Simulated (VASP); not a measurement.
# SnO (P4/nmm) in VASP: single point with r2SCAN

Aim: the single point of SnO with r2SCAN.

Program: VASP 6.6.1. These are calculated values, not measurements. Logs are shortened: lines on timing, memory, paths and dates and some standing lists are left out, and cuts for length are marked.

## Step 1: The cell of the first run

It takes space group P4/nmm (No. 129, tetragonal). The conventional cell has a = 3.814 Å, b = 3.814 Å, c = 4.887 Å, α = 90.00°, β = 90.00°, γ = 90.00°. Sn (site symmetry 4mm) has 4 O at 2.23 Å within 2.9 Å. O (site symmetry -4m2) has 4 Sn at 2.23 Å and 4 O at 2.70 Å within 2.9 Å.

## Step 2: Single point, r2SCAN

POSCAR reads:

```
SnO
1.0
    3.8136952200      0.0000000000      0.0000000000
    0.0000000000      3.8136952200      0.0000000000
    0.0000000000      0.0000000000      4.8869133000
Sn O
2 2
Direct
    0.0000000000      0.5000000000      0.2353738600
    0.5000000000      0.0000000000      0.7646261400
    0.5000000000      0.5000000000      0.0000000000
    0.0000000000      0.0000000000      0.0000000000
```

INCAR.step1 reads:

```
SYSTEM = SnO
PREC = Accurate ; ENCUT = 660
ISMEAR = 0 ; SIGMA = 0.1
LREAL = .False. ; LASPH = .True.
NELM = 120 ; NBANDS = 28
GGA = PE ; ALGO = Normal
EDIFF = 1E-5 ; LWAVE = .True.
LCHARG = .False. ; GGA_COMPAT = .False.
```

INCAR.step2 reads:

```
SYSTEM = SnO
PREC = Accurate ; ENCUT = 660
EDIFF = 1E-6 ; ISMEAR = 0
SIGMA = 0.1 ; LREAL = .False.
LASPH = .True. ; NELM = 120
ALGO = Normal ; ISIF = 2
LWAVE = .False. ; LCHARG = .False.
METAGGA = R2SCAN ; LMIXTAU = .True.
NBANDS = 28 ; ISTART = 1
GGA_COMPAT = .False.
```

KPOINTS reads:

```
regular mesh
0
Gamma
  6 6 4
  0 0 0
```

Potentials or basis: VASP PAW PBE potentials, release 64 (Sn_d, O).

Started as:

```bash
> cat potpaw_PBE.64/Sn_d/POTCAR potpaw_PBE.64/O/POTCAR > POTCAR
> cp INCAR.step1 INCAR
> mpirun -np 1 vasp_std > vasp.out
> cp INCAR.step2 INCAR
> mpirun -np 1 vasp_std > vasp.out
```

OUTCAR:

```text
SYSTEM = SnO
   PREC = Accurate
   ENCUT = 660
   EDIFF = 1E-6
   ISMEAR = 0
   LREAL = .False.
   LASPH = .True.
   NELM = 120
   ISIF = 2
   METAGGA = R2SCAN
   ISTART = 1

 ion  position               nearest neighbor table
   1  0.000  0.500  0.235-   3 2.23   4 2.23   4 2.23   3 2.23   2 3.54   2 3.54   2 3.54   2 3.54
                             2 3.74   2 3.74   2 3.74   2 3.74
   2  0.500  0.000  0.765-   3 2.23   4 2.23   3 2.23   4 2.23   1 3.54   1 3.54   1 3.54   1 3.54
                             1 3.74   1 3.74   1 3.74   1 3.74
   3  0.500  0.500  0.000-   1 2.23   2 2.23   2 2.23   1 2.23
   4  0.000  0.000  0.000-   1 2.23   2 2.23   1 2.23   2 2.23

  LATTYP: Found a simple tetragonal cell.
 ALAT       =     3.8136952200
 C/A-ratio  =     1.2814116016

  Lattice vectors:

 A1 = (   3.8136952200,   0.0000000000,   0.0000000000)
 A2 = (   0.0000000000,   3.8136952200,   0.0000000000)
 A3 = (   0.0000000000,   0.0000000000,   4.8869133000)

Analysis of symmetry for initial positions (statically):
=====================================================================
 Subroutine PRICEL returns:
 Original cell was already a primitive cell.

 Routine SETGRP: Setting up the symmetry group for a
 simple tetragonal supercell.

 Subroutine GETGRP returns: Found 16 space group operations
 (whereof  8 operations were pure point group operations)
 out of a pool of 16 trial point group operations.

The static configuration has the point symmetry D_2d.
 The point group associated with its full space group is D_4h.

Analysis of symmetry for dynamics (positions and initial velocities):
=====================================================================
 Subroutine PRICEL returns:
 Original cell was already a primitive cell.

 Routine SETGRP: Setting up the symmetry group for a
 simple tetragonal supercell.

 Subroutine GETGRP returns: Found 16 space group operations
 (whereof  8 operations were pure point group operations)
 out of a pool of 16 trial point group operations.

The dynamic configuration has the point symmetry D_2d.
 The point group associated with its full space group is D_4h.

 Subroutine INISYM returns: Found 16 space group operations
 (whereof  8 operations are pure point group operations),
 and found     1 'primitive' translations

----------------------------------------------------------------------------------------

                                     Primitive cell

  volume of cell :      71.0766

  direct lattice vectors                    reciprocal lattice vectors
     3.813695220  0.000000000  0.000000000     0.262212878  0.000000000  0.000000000
     0.000000000  3.813695220  0.000000000     0.000000000  0.262212878  0.000000000
     0.000000000  0.000000000  4.886913300     0.000000000  0.000000000  0.204628144

  length of vectors
     3.813695220  3.813695220  4.886913300     0.262212878  0.262212878  0.204628144

  position of ions in fractional coordinates (direct lattice)
     0.000000000  0.500000000  0.235373860
     0.500000000  0.000000000  0.764626140
     0.500000000  0.500000000  0.000000000
     0.000000000  0.000000000  0.000000000

  ion indices of the primitive-cell ions
   primitive index   ion index
                 1           1
                 2           2
                 3           3
                 4           4

----------------------------------------------------------------------------------------

 KPOINTS: regular mesh

Automatic generation of k-mesh.
 Grid dimensions read from file:
 generate k-points for:    6    6    4

 Generating k-lattice:

  Cartesian coordinates                     Fractional coordinates (reciprocal lattice)
     0.043702146  0.000000000  0.000000000     0.166666667  0.000000000  0.000000000
     0.000000000  0.043702146  0.000000000     0.000000000  0.166666667  0.000000000
     0.000000000  0.000000000  0.051157036     0.000000000  0.000000000  0.250000000

  Length of vectors
     0.043702146  0.043702146  0.051157036

  Shift w.r.t. Gamma in fractional coordinates (k-lattice)
     0.000000000  0.000000000  0.000000000

 Subroutine IBZKPT returns following result:
 ===========================================

 Found     30 irreducible k-points:

 Following reciprocal coordinates:
            Coordinates               Weight
  0.000000  0.000000  0.000000      1.000000
  0.166667  0.000000  0.000000      4.000000
  0.333333  0.000000  0.000000      4.000000
  0.500000  0.000000  0.000000      2.000000
  0.166667  0.166667  0.000000      4.000000
  0.333333  0.166667  0.000000      8.000000
[... 16 lines left out ...]
  0.333333  0.000000  0.500000      4.000000
  0.500000  0.000000  0.500000      2.000000
 [... further k-points ...]
   k-points           NKPTS =     30   k-points in BZ     NKDIM =     30   number of bands    NBANDS=     28
   number of dos      NEDOS =    301   number of ions     NIONS =      4
   total plane-waves  NPLWV =  43008
   dimension x,y,z NGX =    32 NGY =   32 NGZ =   42
   dimension x,y,z NGXF=    64 NGYF=   64 NGZF=   84
   ions per type =               2   2
   NGX,Y,Z   is equivalent  to a cutoff of  13.95, 13.95, 14.29 a.u.
   NGXF,Y,Z  is equivalent  to a cutoff of  27.90, 27.90, 28.58 a.u.
 SYSTEM =  SnO
   PREC   = accura    normal or accurate (medium, high low for compatibility)
   ISTART =      1    job   : 0-new  1-cont  2-samecut
   ICHARG =      0    charge: 1-file 2-atom 10-const
   ISPIN  =      1    spin polarized calculation?
   LNONCOLLINEAR =      F non collinear calculations
   LSORBIT =      F    spin-orbit coupling
   LASPH  =      T    aspherical Exc in radial PAW
   ENCUT  =  660.0 eV  48.51 Ry    6.96 a.u.   7.99  7.99 10.24*2*pi/ulx,y,z
   NELM   =    120;   NELMIN=  2; NELMDL=  0     # of ELM steps
   EDIFF  = 0.1E-05   stopping-criterion for ELM
   LREAL  =      F    real-space projection
[... 7 lines left out ...]
   TEBEG  =    0.0;   TEEND  =   0.0 temperature during run
   PSTRESS=    0.0 pullay stress
   NELECT =      40.0000    total number of electrons
   NUPDOWN=      -1.0000    fix difference up-down
   EMIN   =  10.00;   EMAX   =-10.00  energy-range for DOS
   EFERMI =   0.00;   METHOD = LEGACY
   ISMEAR =     0;   SIGMA  =   0.10  broadening in eV -4-tet -1-fermi 0-gaus
   EFERMI_NEDOS =   21; number of points for ismear=-14 and -15
   IALGO  =     38    algorithm
   IMIX   =      4    mixing-type and parameters
     AMIX     =   0.40;   BMIX     =  1.00
     AMIX_MAG =   1.60;   BMIX_MAG =  1.00
  volume/ion in A,a.u.               =      17.77       119.91
  Fermi-wavevector in a.u.,A,eV,Ry     =   1.351614  2.554180 24.855939  1.826860
  Thomas-Fermi vector in A             =   2.479021
   LORBIT       =      0    0 simple, 1 ext, 2 COOP (PROOUT), +10 PAW based schemes
   METAGGA = R2SCAN    functional components
   LHFCALC =     F    Hartree Fock is set to
   AEXX    =    0.0000 exact exchange contribution
   IVDW    =     0    specifies the selected vdW correction
   LEPSILON=     F    determine dielectric tensor
   LRPA    =     F    only Hartree local field effects (RPA)
 non-spin polarized calculation
 Gauss-broadening in eV      SIGMA  =   0.10
  energy-cutoff  :      660.00
  volume of cell :       71.08
 maximum number of plane-waves:      2763
 NGX is ok and might be reduce to    32

 number of electron      40.0000021 magnetization

 Free energy of the ion-electron system (eV)
  ---------------------------------------------------
  ext. energy  EPLUGINS =         0.00000000
  ---------------------------------------------------
  free energy    TOTEN  =       -66.91835959 eV

  energy without entropy =      -66.91821845  energy(sigma->0) =      -66.91828902

 E-fermi :   7.1059     XC(G=0): -10.8460

 val. band max:        6.9725504212   @ k =   0.0000   0.0000   0.0000
 cond. band min:       7.2594129699   @ k =   0.5000   0.5000   0.0000
 fundamental gap:      0.2868625486
 Fermi energy:         7.1058541378

 k-point     1 :       0.0000    0.0000    0.0000
  band No.  band energies     occupation
      1     -15.9461      2.00000
      2     -15.3987      2.00000
      3     -15.3854      2.00000
      4     -15.3854      2.00000
      5     -15.3401      2.00000
      6     -15.3173      2.00000
[... 20 lines left out ...]
     27      14.0575      0.00000
     28      14.7253      0.00000

 k-point     2 :       0.1667    0.0000    0.0000
  band No.  band energies     occupation
      1     -15.9305      2.00000
      2     -15.4586      2.00000
      3     -15.3807      2.00000
      4     -15.3790      2.00000
      5     -15.3749      2.00000
      6     -15.3426      2.00000
[... 20 lines left out ...]
     27      14.4071      0.00000
     28      16.5614      0.00000

 k-point     3 :       0.3333    0.0000    0.0000
  band No.  band energies     occupation
      1     -15.8863      2.00000
      2     -15.6615      2.00000
      3     -15.3669      2.00000
      4     -15.3641      2.00000
      5     -15.3551      2.00000
      6     -15.3475      2.00000
[... 20 lines left out ...]
     27      14.9147      0.00000
     28      17.6887      0.00000

 k-point     4 :       0.5000    0.0000    0.0000
  band No.  band energies     occupation
      1     -15.8044      2.00000
      2     -15.8044      2.00000
      3     -15.3529      2.00000
      4     -15.3529      2.00000
      5     -15.3526      2.00000
      6     -15.3526      2.00000
[... 578 lines left out ...]
     27      15.5930      0.00000
     28      16.8165      0.00000

 k-point    23 :       0.3333    0.0000    0.5000
  band No.  band energies     occupation
      1     -15.8873      2.00000
      2     -15.6869      2.00000
      3     -15.3792      2.00000
      4     -15.3687      2.00000
      5     -15.3579      2.00000
      6     -15.3487      2.00000
[... 20 lines left out ...]
     27      15.9086      0.00000
     28      17.6093      0.00000

 k-point    24 :       0.5000    0.0000    0.5000
  band No.  band energies     occupation
      1     -15.8191      2.00000
      2     -15.8191      2.00000
      3     -15.3823      2.00000
      4     -15.3823      2.00000
      5     -15.3461      2.00000
      6     -15.3461      2.00000
[... 20 lines left out ...]
     27      16.4584      0.00000
     28      16.4584      0.00000

 [... further k-points ...]

------------------------ aborting loop because EDIFF is reached ----------------------------------------

  FORCE on cell =-STRESS in cart. coord.  units (eV):
  Direction    XX          YY          ZZ          XY          YZ          ZX
  --------------------------------------------------------------------------------------
  -------------------------------------------------------------------------------------
  Total       -0.0009311     -0.0009311      0.0538964      0.0000000      0.0000000      0.0000000
  in kB       -0.0209891     -0.0209891      1.2149083      0.0000000      0.0000000      0.0000000
  external PRESSURE =       0.3909767 kB  Pullay stress =       0.0000000 kB

 VOLUME and BASIS-vectors are now :
 -----------------------------------------------------------------------------
  energy-cutoff  :      660.00
  volume of cell :       71.08
      direct lattice vectors                 reciprocal lattice vectors
     3.813695220  0.000000000  0.000000000     0.262212878  0.000000000  0.000000000
     0.000000000  3.813695220  0.000000000     0.000000000  0.262212878  0.000000000
     0.000000000  0.000000000  4.886913300     0.000000000  0.000000000  0.204628144

 POSITION                                       TOTAL-FORCE (eV/Angst)
 -----------------------------------------------------------------------------------
      0.00000      1.90685      1.15025        -0.000000      0.000000      0.004686
      1.90685      0.00000      3.73666         0.000000      0.000000     -0.004686
      1.90685      1.90685      0.00000        -0.000000     -0.000000      0.000000
      0.00000      0.00000      0.00000         0.000000      0.000000      0.000000
 -----------------------------------------------------------------------------------
    total drift:                                0.000000     -0.000000     -0.000000

  FREE ENERGIE OF THE ION-ELECTRON SYSTEM (eV)
  ---------------------------------------------------
  free  energy   TOTEN  =       -66.9183595889 eV

  energy  without entropy=      -66.9182184491  energy(sigma->0) =      -66.91828902
```

Wall time 3 min (1 thread of Intel Xeon (Emerald Rapids), shared host); peak memory 0.25 GiB.

What came out:

```yaml
Free_energy: -66.9184 eV
Pressure: 0.0 GPa
Largest_force: 0.005 eV/Å
Band_gap_on_the_k_mesh: 0.29 eV (least direct gap 2.37 eV)
```

Forces in eV/Å, atoms in the order of the input:
```
Sn   0.000  0.000  0.005
Sn   0.000  0.000 -0.005
O    0.000  0.000  0.000
O    0.000  0.000  0.000
```

Levels at points of the mesh, in eV from the valence-band top:
```csv
k point,band 18,band 19,band 20,band 21,band 22,band 23
"(0.00, 0.00, 0.00)",-3.54,-3.54,0.00,2.37,4.52,4.93
"(0.50, 0.00, 0.00)",-5.22,-2.90,-2.90,3.43,3.43,6.21
"(0.50, 0.50, 0.00)",-2.87,-2.08,-2.08,0.29,0.29,4.77
"(0.00, 0.00, 0.50)",-3.55,-3.16,-2.49,1.98,3.20,3.20
"(0.50, 0.00, 0.50)",-5.18,-1.97,-1.97,2.76,2.76,5.73
"(0.50, 0.50, 0.50)",-2.87,-2.83,-2.83,2.53,2.53,4.30
```

Caveat: semilocal functionals underestimate gaps, and a narrow one can read as zero; the PAW data sets were made with another functional, which shifts forces and pressure a little; spin-orbit coupling is left out, which moves the levels of the heavy elements. A k mesh can miss the band edges.
